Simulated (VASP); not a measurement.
# MgS (F-43m) in VASP: notebook

MgS is run at these levels: PBEsol; tasks: single point.

Program: VASP 6.6.1. These are calculated values, not measurements. Logs are shortened: lines on timing, memory, paths and dates and some standing lists are left out, and cuts for length are marked.

## 1. The cell of the first run

It takes space group F-43m (No. 216, cubic). The conventional cell has a = 5.652 Å, b = 5.652 Å, c = 5.652 Å, α = 90.00°, β = 90.00°, γ = 90.00°. Mg (site symmetry -43m) has 4 S at 2.45 Å within 3.2 Å. S (site symmetry -43m) has 4 Mg at 2.45 Å within 3.2 Å.

## 2. Single point, PBEsol

INCAR reads:

```
ALGO = Normal ; EDIFF = 1E-6
ENCUT = 600 ; GGA = PS
GGA_COMPAT = F ; ISIF = 2
ISMEAR = 0 ; LASPH = T
LCHARG = T ; LELF = T
LREAL = F ; LVHAR = T
LWAVE = F ; NBANDS = 16
NELM = 120 ; PREC = Accurate
SIGMA = 0.1
```

KPOINTS reads:

```
k-points
0
Gamma
  4 4 4
```

POSCAR reads:

```
MgS
1.0
    3.9962471862      0.0000000000      0.0000000000
    0.0000000000      5.6515469722      0.0000000000
    0.0000000000      0.0000000000      3.9962472067
Mg S
2 2
Direct
    0.0000000000      0.0000000000      0.0000000000
    0.5000000000      0.5000000000      0.4999970000
    0.5000000000      0.2500000000      0.0000000000
    0.0000000000      0.7500000000      0.4999970000
```

Potentials or basis: VASP PAW PBE potentials, release 64 (Mg, S).

Command:

```console
$ cat potpaw_PBE.64/Mg/POTCAR potpaw_PBE.64/S/POTCAR > POTCAR
$ mpirun -np 1 vasp_std > vasp.out
```

OUTCAR:

```text
EDIFF = 1E-6
   ENCUT = 600
   GGA = PS
   ISIF = 2
   ISMEAR = 0
   LASPH = T
   LREAL = F
   NELM = 120
   PREC = Accurate

 ion  position               nearest neighbor table
   1  0.000  0.000  0.000-   4 2.45   3 2.45   3 2.45   4 2.45
   2  0.500  0.500  0.500-   3 2.45   4 2.45   4 2.45   3 2.45
   3  0.500  0.250  0.000-   2 2.45   1 2.45   1 2.45   2 2.45
   4  0.000  0.750  0.500-   1 2.45   2 2.45   2 2.45   1 2.45

  LATTYP: Found a simple tetragonal cell.
 ALAT       =     3.9962471862
 C/A-ratio  =     1.4142135631

  Lattice vectors:

 A1 = (  -3.9962471862,   0.0000000000,   0.0000000000)
 A2 = (   0.0000000000,   0.0000000000,   3.9962472067)
 A3 = (   0.0000000000,   5.6515469722,   0.0000000000)

Analysis of symmetry for initial positions (statically):
=====================================================================
 Subroutine PRICEL returns following result:

  LATTYP: Found a face centered cubic cell.
 ALAT       =     5.6515554553

  Lattice vectors:

 A1 = (  -1.9981235931,   2.8257734861,   1.9981355921)
 A2 = (  -0.0000000000,   0.0000000000,   3.9962472067)
 A3 = (   1.9981235931,   2.8257734861,   1.9981116146)

   2 primitive cells build up your supercell.

 Routine SETGRP: Setting up the symmetry group for a
 simple tetragonal supercell.

 Subroutine GETGRP returns: Found  8 space group operations
 (whereof  8 operations were pure point group operations)
 out of a pool of 16 trial point group operations.

The static configuration has the point symmetry D_2d.

Analysis of symmetry for dynamics (positions and initial velocities):
=====================================================================
 Subroutine PRICEL returns following result:

  LATTYP: Found a face centered cubic cell.
 ALAT       =     5.6515554553

  Lattice vectors:

 A1 = (  -1.9981235931,   2.8257734861,   1.9981355921)
 A2 = (  -0.0000000000,   0.0000000000,   3.9962472067)
 A3 = (   1.9981235931,   2.8257734861,   1.9981116146)

   2 primitive cells build up your supercell.

 Routine SETGRP: Setting up the symmetry group for a
 simple tetragonal supercell.

 Subroutine GETGRP returns: Found  8 space group operations
 (whereof  8 operations were pure point group operations)
 out of a pool of 16 trial point group operations.

The dynamic configuration has the point symmetry D_2d.

 Subroutine INISYM returns: Found  8 space group operations
 (whereof  8 operations are pure point group operations),
 and found     2 'primitive' translations

----------------------------------------------------------------------------------------

                                     Primitive cell

  volume of cell :      45.1276

  direct lattice vectors                    reciprocal lattice vectors
    -1.998123593  2.825773486  1.998135592    -0.250234771  0.176942703 -0.000000000
    -0.000000000  0.000000000  3.996247207     0.000001501 -0.176942703  0.250234770
     1.998123593  2.825773486  1.998111615     0.250234771  0.176942703  0.000000000

  length of vectors
     3.996253187  3.996247207  3.996241198     0.306473753  0.306473751  0.306473753

  position of ions in fractional coordinates (direct lattice)
     0.000000000  0.000000000  0.000000000
     0.750000000  0.749997000  0.750000000

  ion indices of the primitive-cell ions
   primitive index   ion index
                 1           1
                 2           4

----------------------------------------------------------------------------------------

 KPOINTS: k-points

Automatic generation of k-mesh.
 Grid dimensions read from file:
 generate k-points for:    4    4    4

 Generating k-lattice:

  Cartesian coordinates                     Fractional coordinates (reciprocal lattice)
     0.062558693  0.000000000  0.000000000     0.250000000  0.000000000  0.000000000
     0.000000000  0.044235676  0.000000000     0.000000000  0.250000000  0.000000000
     0.000000000  0.000000000  0.062558692     0.000000000  0.000000000  0.250000000

  Length of vectors
     0.062558693  0.044235676  0.062558692

  Shift w.r.t. Gamma in fractional coordinates (k-lattice)
     0.000000000  0.000000000  0.000000000

 Subroutine IBZKPT returns following result:
 ===========================================

 Found     18 irreducible k-points:

 Following reciprocal coordinates:
            Coordinates               Weight
  0.000000  0.000000  0.000000      1.000000
  0.250000  0.000000  0.000000      4.000000
  0.500000  0.000000  0.000000      2.000000
  0.000000  0.250000  0.000000      2.000000
  0.250000  0.250000  0.000000      8.000000
  0.500000  0.250000  0.000000      4.000000
[... 10 lines left out ...]
  0.500000  0.250000  0.500000      2.000000
  0.500000  0.500000  0.500000      1.000000
   k-points           NKPTS =     18   k-points in BZ     NKDIM =     18   number of bands    NBANDS=     16
   number of dos      NEDOS =    301   number of ions     NIONS =      4
   total plane-waves  NPLWV =  49152
   dimension x,y,z NGX =    32 NGY =   48 NGZ =   32
   dimension x,y,z NGXF=    64 NGYF=   96 NGZF=   64
   ions per type =               2   2
   NGX,Y,Z   is equivalent  to a cutoff of  13.31, 14.12, 13.31 a.u.
   NGXF,Y,Z  is equivalent  to a cutoff of  26.62, 28.24, 26.62 a.u.
 SYSTEM =  unknown system
   PREC   = accura    normal or accurate (medium, high low for compatibility)
   ISTART =      0    job   : 0-new  1-cont  2-samecut
   ICHARG =      2    charge: 1-file 2-atom 10-const
   ISPIN  =      1    spin polarized calculation?
   LNONCOLLINEAR =      F non collinear calculations
   LSORBIT =      F    spin-orbit coupling
   LASPH  =      T    aspherical Exc in radial PAW
   ENCUT  =  600.0 eV  44.10 Ry    6.64 a.u.   7.98 11.29  7.98*2*pi/ulx,y,z
   NELM   =    120;   NELMIN=  2; NELMDL= -5     # of ELM steps
   EDIFF  = 0.1E-05   stopping-criterion for ELM
   LREAL  =      F    real-space projection
   EDIFFG = 0.1E-04   stopping-criterion for IOM
   NSW    =      0    number of steps for IOM
   IBRION =     -1    ionic relax: 0-MD 1-quasi-New 2-CG
   NFREE  =      0    steps in history (QN), initial steepest desc. (CG)
   ISIF   =      2    stress and relaxation
   ISYM   =      2    0-nonsym 1-usesym 2-fastsym
   POTIM  = 0.5000    time-step for ionic-motion
   TEBEG  =    0.0;   TEEND  =   0.0 temperature during run
   PSTRESS=    0.0 pullay stress
   NELECT =      16.0000    total number of electrons
   NUPDOWN=      -1.0000    fix difference up-down
   EMIN   =  10.00;   EMAX   =-10.00  energy-range for DOS
   EFERMI =   0.00;   METHOD = LEGACY
   ISMEAR =     0;   SIGMA  =   0.10  broadening in eV -4-tet -1-fermi 0-gaus
   EFERMI_NEDOS =   21; number of points for ismear=-14 and -15
   IALGO  =     38    algorithm
   IMIX   =      4    mixing-type and parameters
     AMIX     =   0.40;   BMIX     =  1.00
     AMIX_MAG =   1.60;   BMIX_MAG =  1.00
  volume/ion in A,a.u.               =      22.56       152.27
  Fermi-wavevector in a.u.,A,eV,Ry     =   0.919653  1.737893 11.507294  0.845762
  Thomas-Fermi vector in A             =   2.044871
   LORBIT       =      0    0 simple, 1 ext, 2 COOP (PROOUT), +10 PAW based schemes
   GGA     = PS    functional components
   LHFCALC =     F    Hartree Fock is set to
   AEXX    =    0.0000 exact exchange contribution
   IVDW    =     0    specifies the selected vdW correction
   LEPSILON=     F    determine dielectric tensor
   LRPA    =     F    only Hartree local field effects (RPA)
 non-spin polarized calculation
 Gauss-broadening in eV      SIGMA  =   0.10
  energy-cutoff  :      600.00
  volume of cell :       90.26
 maximum number of plane-waves:      3080
 NGX is ok and might be reduce to    32

 number of electron      16.0000001 magnetization

 Free energy of the ion-electron system (eV)
  ---------------------------------------------------
  ext. energy  EPLUGINS =         0.00000000
  ---------------------------------------------------
  free energy    TOTEN  =       -17.82543022 eV

  energy without entropy =      -17.82543022  energy(sigma->0) =      -17.82543022

 E-fermi :   1.4989     XC(G=0):  -8.5963

 val. band max:        1.0397525064   @ k =   0.0000   0.0000   0.0000
 cond. band min:       4.3604811223   @ k =   0.0000   0.0000   0.0000
 fundamental gap:      3.3207286159
 Fermi energy:         1.4989375757

 k-point     1 :       0.0000    0.0000    0.0000
  band No.  band energies     occupation
      1     -10.2475      2.00000
      2      -9.3188      2.00000
      3      -1.8296      2.00000
      4      -0.0163      2.00000
      5      -0.0163      2.00000
      6       1.0391      2.00000
[... 8 lines left out ...]
     15      11.8321      0.00000
     16      11.8323      0.00000

 k-point     2 :       0.2500    0.0000    0.0000
  band No.  band energies     occupation
      1     -10.0201      2.00000
      2      -9.3322      2.00000
      3      -1.4909      2.00000
      4      -0.8916      2.00000
      5      -0.2961      2.00000
      6       0.2087      2.00000
[... 8 lines left out ...]
     15      10.4297      0.00000
     16      10.5568      0.00000

 k-point     3 :       0.5000    0.0000    0.0000
  band No.  band energies     occupation
      1      -9.5645      2.00000
      2      -9.5645      2.00000
      3      -1.4410      2.00000
      4      -1.4410      2.00000
      5      -0.3930      2.00000
      6      -0.3930      2.00000
[... 8 lines left out ...]
     15       9.6794      0.00000
     16       9.6794      0.00000
[... 248 lines left out ...]
 k-point    17 :       0.5000    0.2500    0.5000
  band No.  band energies     occupation
      1      -9.3142      2.00000
      2      -9.3142      2.00000
      3      -1.6456      2.00000
      4      -1.6456      2.00000
      5      -0.3546      2.00000
      6      -0.3546      2.00000
[... 8 lines left out ...]
     15      11.1370      0.00000
     16      11.1370      0.00000

 k-point    18 :       0.5000    0.5000    0.5000
  band No.  band energies     occupation
      1      -9.3096      2.00000
      2      -9.3096      2.00000
      3      -1.2933      2.00000
      4      -1.2933      2.00000
      5      -0.8474      2.00000
      6      -0.8474      2.00000
[... 8 lines left out ...]
     15       9.4783      0.00000
     16       9.4783      0.00000

------------------------ aborting loop because EDIFF is reached ----------------------------------------

  FORCE on cell =-STRESS in cart. coord.  units (eV):
  Direction    XX          YY          ZZ          XY          YZ          ZX
  --------------------------------------------------------------------------------------
  -------------------------------------------------------------------------------------
  Total        0.0120160     -0.0709537      0.0120160      0.0000000      0.0000000      0.0000000
  in kB        0.2133029     -1.2595456      0.2133029      0.0000000      0.0000000      0.0000000
  external PRESSURE =      -0.2776466 kB  Pullay stress =       0.0000000 kB

 VOLUME and BASIS-vectors are now :
 -----------------------------------------------------------------------------
  energy-cutoff  :      600.00
  volume of cell :       90.26
      direct lattice vectors                 reciprocal lattice vectors
     3.996247186  0.000000000  0.000000000     0.250234771  0.000000000  0.000000000
     0.000000000  5.651546972  0.000000000     0.000000000  0.176942703  0.000000000
     0.000000000  0.000000000  3.996247207     0.000000000  0.000000000  0.250234770

 POSITION                                       TOTAL-FORCE (eV/Angst)
 -----------------------------------------------------------------------------------
      0.00000      0.00000      0.00000        -0.000000     -0.000000      0.000000
      1.99812      2.82577      1.99811        -0.000000     -0.000000     -0.000000
      1.99812      1.41289      0.00000         0.000000      0.000000      0.000000
      0.00000      4.23866      1.99811        -0.000000      0.000000     -0.000000
 -----------------------------------------------------------------------------------
    total drift:                                0.000000      0.000000      0.006770

  FREE ENERGIE OF THE ION-ELECTRON SYSTEM (eV)
  ---------------------------------------------------
  free  energy   TOTEN  =       -17.8254302231 eV

  energy  without entropy=      -17.8254302231  energy(sigma->0) =      -17.82543022
```

Wall time 42 s (1 thread of Intel Xeon 8481C, shared host); peak memory 0.22 GiB.

What came out:

* Free energy: -17.8254 eV
* Pressure: 0.0 GPa
* Band gap on the k mesh: 3.32 eV

Caveat: the PAW data sets were made with another functional, which shifts forces and pressure a little. A k mesh can miss the band edges.

## 3. Single point, PBEsol

INCAR reads:

```
PREC = Accurate
ENCUT = 600
EDIFF = 1E-6
ISMEAR = 0
SIGMA = 0.02
LREAL = False
LASPH = True
NELM = 120
ALGO = Normal
ISIF = 2
LWAVE = False
LCHARG = True
GGA = PS
LELF = True
LVHAR = True
NBANDS = 16
GGA_COMPAT = False
```

KPOINTS reads:

```
Automatic mesh
0
Gamma
  6 4 6
```

POSCAR reads:

```
MgS
1.0
    3.9962471964      0.0000000000      0.0000000000
    0.0000000000      5.6515469722      0.0000000000
    0.0000000000      0.0000000000      3.9962471964
Mg S
2 2
Direct
    0.0000000000      0.0000000000      0.0000000000
    0.5000000000      0.5000000000      0.5000000000
    0.5000000000      0.2500000000      0.0000000000
    0.0000000000      0.7500000000      0.5000000000
```

Potentials or basis: VASP PAW PBE potentials, release 64 (Mg, S).

Command:

```console
$ cat potpaw_PBE.64/Mg/POTCAR potpaw_PBE.64/S/POTCAR > POTCAR
$ mpirun -np 1 vasp_std > vasp.out
```

OUTCAR:

```text
PREC = Accurate
   ENCUT = 600
   EDIFF = 1E-6
   ISMEAR = 0
   LREAL = False
   LASPH = True
   NELM = 120
   ISIF = 2
   GGA = PS

 ion  position               nearest neighbor table
   1  0.000  0.000  0.000-   3 2.45   4 2.45   4 2.45   3 2.45
   2  0.500  0.500  0.500-   3 2.45   4 2.45   3 2.45   4 2.45
   3  0.500  0.250  0.000-   1 2.45   2 2.45   2 2.45   1 2.45
   4  0.000  0.750  0.500-   1 2.45   2 2.45   1 2.45   2 2.45

  LATTYP: Found a simple tetragonal cell.
 ALAT       =     3.9962471964
 C/A-ratio  =     1.4142135595

  Lattice vectors:

 A1 = (  -3.9962471964,   0.0000000000,   0.0000000000)
 A2 = (   0.0000000000,   0.0000000000,   3.9962471964)
 A3 = (   0.0000000000,   5.6515469722,   0.0000000000)

Analysis of symmetry for initial positions (statically):
=====================================================================
 Subroutine PRICEL returns following result:

  LATTYP: Found a face centered cubic cell.
 ALAT       =     5.6515469780

  Lattice vectors:

 A1 = (  -1.9981235982,   2.8257734861,   1.9981235982)
 A2 = (   0.0000000000,   0.0000000000,   3.9962471964)
 A3 = (   1.9981235982,   2.8257734861,   1.9981235982)

   2 primitive cells build up your supercell.

 Routine SETGRP: Setting up the symmetry group for a
 simple tetragonal supercell.

 Subroutine GETGRP returns: Found  8 space group operations
 (whereof  8 operations were pure point group operations)
 out of a pool of 16 trial point group operations.

The static configuration has the point symmetry D_2d.

Analysis of symmetry for dynamics (positions and initial velocities):
=====================================================================
 Subroutine PRICEL returns following result:

  LATTYP: Found a face centered cubic cell.
 ALAT       =     5.6515469780
[... 133 lines left out ...]
   IALGO  =     38    algorithm
   IMIX   =      4    mixing-type and parameters
     AMIX     =   0.40;   BMIX     =  1.00
     AMIX_MAG =   1.60;   BMIX_MAG =  1.00
  volume/ion in A,a.u.               =      22.56       152.27
  Fermi-wavevector in a.u.,A,eV,Ry     =   0.919653  1.737893 11.507294  0.845762
  Thomas-Fermi vector in A             =   2.044871
   LORBIT       =      0    0 simple, 1 ext, 2 COOP (PROOUT), +10 PAW based schemes
   GGA     = PS    functional components
   LHFCALC =     F    Hartree Fock is set to
   AEXX    =    0.0000 exact exchange contribution
   IVDW    =     0    specifies the selected vdW correction
   LEPSILON=     F    determine dielectric tensor
   LRPA    =     F    only Hartree local field effects (RPA)
 non-spin polarized calculation
 Gauss-broadening in eV      SIGMA  =   0.02
  energy-cutoff  :      600.00
  volume of cell :       90.26
 maximum number of plane-waves:      3080
 NGX is ok and might be reduce to    32

 number of electron      16.0000001 magnetization

 Free energy of the ion-electron system (eV)
  ---------------------------------------------------
  ext. energy  EPLUGINS =         0.00000000
  ---------------------------------------------------
  free energy    TOTEN  =       -17.83575875 eV

  energy without entropy =      -17.83575875  energy(sigma->0) =      -17.83575875

 E-fermi :   1.1603     XC(G=0):  -8.5978

 val. band max:        1.0353311466   @ k =   0.0000   0.0000   0.0000
 cond. band min:       4.3581500271   @ k =   0.0000   0.0000   0.0000
 fundamental gap:      3.3228188806
 Fermi energy:         1.1603176334

 k-point     1 :       0.0000    0.0000    0.0000
  band No.  band energies     occupation
      1     -10.2520      2.00000
      2      -9.3239      2.00000
      3      -1.8321      2.00000
      4      -0.0200      2.00000
      5      -0.0200      2.00000
      6       1.0353      2.00000
[... 433 lines left out ...]
      3      -1.4174      2.00000
      4      -1.4141      2.00000
      5      -1.0026      2.00000
      6      -0.1108      2.00000
[... 8 lines left out ...]
     15      10.6451      0.00000
     16      11.0753      0.00000

 [... further k-points ...]

------------------------ aborting loop because EDIFF is reached ----------------------------------------

  FORCE on cell =-STRESS in cart. coord.  units (eV):
  Direction    XX          YY          ZZ          XY          YZ          ZX
  --------------------------------------------------------------------------------------
  -------------------------------------------------------------------------------------
  Total       -0.0316783     -0.0360684     -0.0316783      0.0000000     -0.0000000      0.0000000
  in kB       -0.5623424     -0.6402727     -0.5623424      0.0000000     -0.0000000      0.0000000
  external PRESSURE =      -0.5883191 kB  Pullay stress =       0.0000000 kB

 VOLUME and BASIS-vectors are now :
 -----------------------------------------------------------------------------
  energy-cutoff  :      600.00
  volume of cell :       90.26
      direct lattice vectors                 reciprocal lattice vectors
     3.996247196  0.000000000  0.000000000     0.250234770  0.000000000  0.000000000
     0.000000000  5.651546972  0.000000000     0.000000000  0.176942703  0.000000000
     0.000000000  0.000000000  3.996247196     0.000000000  0.000000000  0.250234770

 POSITION                                       TOTAL-FORCE (eV/Angst)
 -----------------------------------------------------------------------------------
      0.00000      0.00000      0.00000         0.000000      0.000000      0.000000
      1.99812      2.82577      1.99812        -0.000000      0.000000      0.000000
      1.99812      1.41289      0.00000        -0.000000      0.000000     -0.000000
      0.00000      4.23866      1.99812        -0.000000      0.000000     -0.000000
 -----------------------------------------------------------------------------------
    total drift:                                0.000000      0.000000      0.000000

  FREE ENERGIE OF THE ION-ELECTRON SYSTEM (eV)
  ---------------------------------------------------
  free  energy   TOTEN  =       -17.8357587540 eV

  energy  without entropy=      -17.8357587540  energy(sigma->0) =      -17.83575875
```

Run time: 31 s. Hardware: 1 thread of Intel Xeon 8481C, shared host; peak memory 0.23 GiB.

What came out:

```yaml
Free_energy: -17.8358 eV
Pressure: -0.1 GPa
Band_gap_on_the_k_mesh: 3.32 eV
```

Caveat: the PAW data sets were made with another functional, which shifts forces and pressure a little. A k mesh can miss the band edges.
